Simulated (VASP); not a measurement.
The system is KLiBr2.

```
Li K Br
1.0
     2.01983    1.16615    6.59674
    -2.01983    1.16615    6.59674
     0.00000   -2.33230    6.59674
Li K Br
1 1 2
Direct
  0.00000 0.00000 0.00000
  0.50000 0.50000 0.50000
  0.25000 0.25000 0.25000
  0.75000 0.75000 0.75000
```

* Program: VASP 6.6.1
* Task: relaxation of cell and atoms
* Functional: PBE
* Potentials or basis: VASP PAW PBE potentials, release 64 (Li_sv, K_sv, Br)
* Cutoff: 600 eV
* k mesh: 6 × 6 × 6
* Occupations: fermi-dirac, width 0.02 eV
* Spin: no spin polarisation

At the start: pressure 8.9 GPa; volume 23.31 Å³/atom.

Question: How do energy, volume and symmetry change on relaxing?

Answer: Over 14 steps the energy falls by 236.9 meV/atom and the volume is 28.57 Å³/atom (+22.6 %); space group R-3m (No. 166, to 0.1 Å) before and after.

Step by step:
```
step  energy change (eV)  largest force (eV/Å)  pressure (GPa)  volume (Å³)
   1              0.0000                1.8408            8.95        93.23
   2             -0.7591                0.7875            1.36       111.92
   3             -0.8235                0.3471           -1.23       127.63
   4             -0.8363                0.4475           -0.68       123.08
   5             -0.8364                0.4676           -0.57       122.26
   6             -0.8662                0.4129           -0.47       120.70
   7             -0.9292                0.2154           -0.09       116.09
   8             -0.8867                0.3782            1.34       107.18
   9             -0.9436                0.0733            0.24       113.39
  10             -0.9441                0.0366            0.32       112.77
  11             -0.9472                0.0116           -0.01       114.46
  12             -0.9472                0.0147           -0.03       114.57
  13             -0.9475                0.0099           -0.01       114.45
  14             -0.9475                0.0034            0.00       114.29
```

Final structure:
```
Li K Br
1.0
     2.13240    1.23114    7.25557
    -2.13240    1.23114    7.25557
     0.00000   -2.46228    7.25557
Li K Br
1 1 2
Direct
  0.00000 0.00000 0.00000
  0.50000 0.50000 0.50000
  0.26482 0.26482 0.26482
  0.73518 0.73518 0.73518
```

Caveat: the cutoff is under 1.25 times the usual one of these potentials, so pressure, stress and relaxed cells hold a basis-set (Pulay) error; the volume moved by over 15 % at a fixed basis, so the end points are rough.

Time and hardware: the PBE cell relaxation behind this (4 atoms in its input) needed 12 min on one MPI rank of Intel Xeon 6975P-C (Granite Rapids). Command: `mpirun -np 1 vasp_std > vasp.out`. The host was shared, so the time is rough.
